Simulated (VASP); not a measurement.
Write the native input for VASP 6.6.1 that does the following.

| Quantity | Value |
| --- | --- |
| Task | G0W0 quasiparticle levels |
| Functional | PBEsol |
| Potentials or basis | VASP PAW PBE potentials, release 64 (Ga_d_GW, P_GW) |
| Cutoff | 500 eV |
| k mesh | 4 × 4 × 4 |
| Occupations | gaussian, width 0.01 eV |
| Spin | no spin polarisation |
| Dipole correction | no |
| GW scheme | G0W0 |
| GW iterations | 1 |
| Cutoff of the response function | 180 |
| Frequency points | 96 |
| Empty bands | 217 |
| Further INCAR settings | ALGO = EVGW0; EDIFF = 1e-08; NBANDS = 226 |

The system is GaP.

```
Ga P
1.0
     0.02138    2.71362    2.69224
     2.71362    0.02138    2.69224
     2.73500    2.73500    0.00000
Ga P
1 1
Direct
  0.00119 0.00119 0.99881
  0.24881 0.24881 0.25119
```

The input as run:

POSCAR

```
GaP
1.0
    0.0213802541      2.7136230264      2.6922427723
    2.7136230264      0.0213802541      2.6922427723
    2.7350032805      2.7350032805      0.0000000000
Ga P
1 1
Direct
    0.0011923096      0.0011923096     -0.0011923096
    0.2488076904      0.2488076904      0.2511923096
```

INCAR.step1

```
SYSTEM = GaP
PREC = Accurate ; ENCUT = 500
EDIFF = 1E-8 ; ISMEAR = 0
SIGMA = 0.01 ; LREAL = .FALSE.
LASPH = .TRUE. ; NELM = 80
ALGO = Normal ; LWAVE = .TRUE.
LCHARG = .FALSE. ; GGA = PS
```

INCAR.step2

```
SYSTEM = GaP
PREC = Accurate ; ENCUT = 500
EDIFF = 1E-8 ; ISMEAR = 0
SIGMA = 0.01 ; LREAL = .FALSE.
LASPH = .TRUE. ; NELM = 1
ALGO = Exact ; LWAVE = .TRUE.
LCHARG = .FALSE. ; GGA = PS
NBANDS = 226 ; LOPTICS = .TRUE.
ISTART = 1
```

INCAR.step3

```
SYSTEM = GaP
PREC = Accurate ; ENCUT = 500
EDIFF = 1E-8 ; ISMEAR = 0
SIGMA = 0.01 ; LREAL = .FALSE.
LASPH = .TRUE. ; ALGO = EVGW0
LWAVE = .FALSE. ; LCHARG = .FALSE.
GGA = PS ; NELMGW = 1
NBANDS = 226 ; ENCUTGW = 180.0
NOMEGA = 96 ; PRECFOCK = Fast
ISTART = 1 ; NBANDSGW = 17
OMEGAMAX = 20
```

KPOINTS

```
regular mesh
0
G
  4 4 4
  0 0 0
```

Potentials or basis: VASP PAW PBE potentials, release 64 (Ga_d_GW, P_GW).

Command:

```sh
$ cat potpaw_PBE.64/Ga_d_GW/POTCAR potpaw_PBE.64/P_GW/POTCAR > POTCAR
$ cp INCAR.step1 INCAR
$ mpirun -np 1 vasp_std > vasp.out
$ cp INCAR.step2 INCAR
$ mpirun -np 1 vasp_std > vasp.out
$ cp INCAR.step3 INCAR
$ mpirun -np 1 vasp_std > vasp.out
```

Results of the run:

```yaml
Quasiparticle_gap: 1.97 eV
Least_direct_quasiparticle_gap: 2.79 eV
Band_gap_of_the_starting_levels_on_the_mesh: 1.29 eV
Least_direct_gap_of_the_starting_levels_on_the_mesh: 1.85 eV
```

Caveat: the k points lie up to 0.51 Å⁻¹ apart; bands, screening cutoff and mesh are small and nothing is extrapolated, so the quasiparticle values aren't converged.

Run time: 19 min on 1 thread of AMD EPYC 7R43 64-Core Processor (Zen 3) (shared host), peak memory 0.57 GiB.
